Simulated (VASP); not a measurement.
Input of a VASP 6.6.1 run:

File POSCAR:

```
Pd
1.0
    0.0000000000      1.9465000000      1.9465000000
    1.9465000000      0.0000000000      1.9465000000
    1.9465000000      1.9465000000      0.0000000000
Pd
1
Direct
    0.0000000000      0.0000000000      0.0000000000
```

The input INCAR.step1:

```
SYSTEM = Pd
PREC     = Accurate       ! precision mode
ENCUT    = 550            ! plane-wave cutoff, eV
ISMEAR   = 0              ! smearing method
SIGMA    = 0.05           ! smearing width, eV
LREAL    = .False.        ! projectors in reciprocal space
LASPH    = .True.         ! aspherical terms in the spheres
NELM     = 120            ! most SCF steps
NBANDS   = 11             ! bands
GGA      = PE             ! functional
ALGO     = Normal         ! electronic algorithm
EDIFF    = 1E-5           ! SCF threshold, eV
LWAVE    = .True.         ! write WAVECAR
LCHARG   = .False.        ! write CHGCAR
GGA_COMPAT= .False.
```

Contents of INCAR.step2:

```
SYSTEM = Pd
PREC     = Accurate       ! precision mode
ENCUT    = 550            ! plane-wave cutoff, eV
EDIFF    = 1E-6           ! SCF threshold, eV
ISMEAR   = 0              ! smearing method
SIGMA    = 0.05           ! smearing width, eV
LREAL    = .False.        ! projectors in reciprocal space
LASPH    = .True.         ! aspherical terms in the spheres
NELM     = 120            ! most SCF steps
ALGO     = Normal         ! electronic algorithm
ISIF     = 2              ! what is computed and relaxed
LWAVE    = .False.        ! write WAVECAR
LCHARG   = .True.         ! write CHGCAR
METAGGA  = R2SCAN         ! meta-GGA
LMIXTAU  = .True.       
LELF     = .True.         ! ELF
LVHAR    = .True.       
NBANDS   = 11             ! bands
ISTART   = 1            
GGA_COMPAT= .False.
```

File KPOINTS:

```
regular mesh
0
Gamma
  12 12 12
  0 0 0
```

Potentials or basis: VASP PAW PBE potentials, release 64 (Pd).

Run with:

```console
$ cat potpaw_PBE.64/Pd/POTCAR > POTCAR
$ cp INCAR.step1 INCAR
$ mpirun -np 1 vasp_std > vasp.out
$ cp INCAR.step2 INCAR
$ mpirun -np 1 vasp_std > vasp.out
```

What does it give for the band gap on the k mesh?

Zero (bands 5 and 6 overlap by 1.68 eV).

Estimate the pressure.

2.6 GPa.

Caveat: the PAW data sets were made with another functional, which shifts forces and pressure a little.

Cost: the r2SCAN single point behind this took 43 s of wall time on one MPI rank of Intel Xeon (Emerald Rapids). The host was shared with other jobs, which can slow a run.
